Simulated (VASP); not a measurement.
Wanted: the native input for a VASP 6.6.1 run.

- Task: relaxation of cell and atoms
- Functional: PBE
- Potentials or basis: VASP PAW PBE potentials, release 64 (Ca_sv, B)
- Cutoff: 600 eV
- k mesh: 12 × 12 × 8
- Occupations: gaussian, width 0.15 eV
- Spin: no spin polarisation
- Dipole correction: no
- Further INCAR settings: ALGO = Normal; EDIFF = 1e-07; IBRION = 2; EDIFFG = -0.01; NSW = 100; ISIF = 3

The structure of CaB2 lies in POSCAR:

```
CaB2
1.0
    3.2191851560      0.0000000000      0.0000000000
   -1.6095925780      2.7878961246      0.0000000000
    0.0000000000      0.0000000000      4.0715212130
Ca B
1 2
Direct
   -0.0027738857      0.0144308546     -0.0139177796
    0.3169179721      0.6502827030      0.5102078412
    0.6858559136      0.3352864424      0.5037099384
```

One way to write it, as run:

INCAR

```
PREC     = Accurate       # precision mode
ENCUT    = 600            # plane-wave cutoff, eV
EDIFF    = 1E-7           # SCF threshold, eV
ISMEAR   = 0              # smearing method
SIGMA    = 0.15           # smearing width, eV
LREAL    = False          # projectors in reciprocal space
LASPH    = True           # aspherical terms in the spheres
NELM     = 60             # most SCF steps
ALGO     = Normal         # electronic algorithm
ISIF     = 3              # what is computed and relaxed
LWAVE    = False          # write WAVECAR
LCHARG   = False          # write CHGCAR
GGA      = PE             # functional
IBRION   = 2              # ionic algorithm
NSW      = 100            # ionic steps
EDIFFG   = -0.01          # ionic threshold
```

KPOINTS

```
Automatic mesh
0
Gamma
  12 12 8
```

Potentials or basis: VASP PAW PBE potentials, release 64 (Ca_sv, B).

Run with:

```sh
$ cat potpaw_PBE.64/Ca_sv/POTCAR potpaw_PBE.64/B/POTCAR > POTCAR
$ mpirun -np 1 vasp_std > vasp.out
```

It gave:

```yaml
Relaxed_volume: 12.22 Å³/atom
Relaxed_cell: a = 3.222 Å, b = 3.223 Å, c = 4.077 Å, α = 89.99°, β = 90.01°, γ = 120.00°
Space_group_after_relaxing_to_0.1_Å: P6/mmm (No. 191)
Energy_gained_by_relaxing: 19.0 meV/atom
Ionic_steps: 9
Pressure_after_relaxing: -0.1 GPa
Largest_force_after_relaxing: 0.009 eV/Å
Band_gap_on_the_k_mesh: zero (bands 8 and 9 overlap by 1.67 eV)
```

Wall time 52 min on 1 thread of Oxide Virtual Turin-like Processor (shared host), peak memory 0.44 GiB.
